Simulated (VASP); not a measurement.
Write the native input for VASP 6.6.1 that does the following.

```
Task                   : relaxation of cell and atoms
Functional             : LDA
Potentials or basis    : VASP PAW LDA potentials, release 64 (Hg, Te)
Cutoff                 : 600 eV
k mesh                 : 12 × 12 × 12
Occupations            : fermi-dirac, width 0.15 eV
Spin                   : no spin polarisation
Dipole correction      : no
Further INCAR settings : ALGO = Normal; EDIFF = 1e-07; IBRION = 2; EDIFFG = -0.001; NSW = 80; ISIF = 3
```

The structure of HgTe lies in POSCAR:

```
HgTe
1.0
    0.0000000000      3.2173559185      3.2173559185
    3.2173559185      0.0000000000      3.2173559185
    3.2173559185      3.2173559185      0.0000000000
Hg Te
1 1
Direct
    0.0000000000      0.0000000000      0.0000000000
    0.7500000000      0.7500000000      0.7500000000
```

These files were run (other wordings do the same):

INCAR

```
SYSTEM = HgTe
PREC = Accurate
ENCUT = 600
EDIFF = 1E-7
ISMEAR = -1
SIGMA = 0.15
LREAL = .False.
LASPH = .True.
NELM = 80
ALGO = Normal
ISIF = 3
LWAVE = .False.
LCHARG = .False.
IBRION = 2
NSW = 80
EDIFFG = -0.001
```

KPOINTS

```
Automatic mesh
0
Gamma
  12 12 12
  0 0 0
```

Potentials or basis: VASP PAW LDA potentials, release 64 (Hg, Te).

Command:

```bash
$ cat potpaw_LDA.64/Hg/POTCAR potpaw_LDA.64/Te/POTCAR > POTCAR
$ mpirun -np 1 vasp_std > vasp.out
```

Results of the run:

The relaxed volume is 33.52 Å³/atom and the relaxed cell is a = 4.560 Å, b = 4.560 Å, c = 4.560 Å, α = 60.00°, β = 60.00°, γ = 60.00°. The space group after relaxing (to 0.1 Å) is F-43m (No. 216). The energy gained by relaxing is 0.2 meV/atom, the ionic steps are 7 and the pressure after relaxing is 0.0 GPa. The band gap on the k mesh is zero (filled and empty bands touch).

Caveat: semilocal functionals underestimate gaps, and a narrow one can read as zero; spin-orbit coupling is left out, which moves the levels of the heavy elements.

It took 2.2 min on 1 thread of Intel Xeon 8481C, on a shared host, peak memory 0.23 GiB.
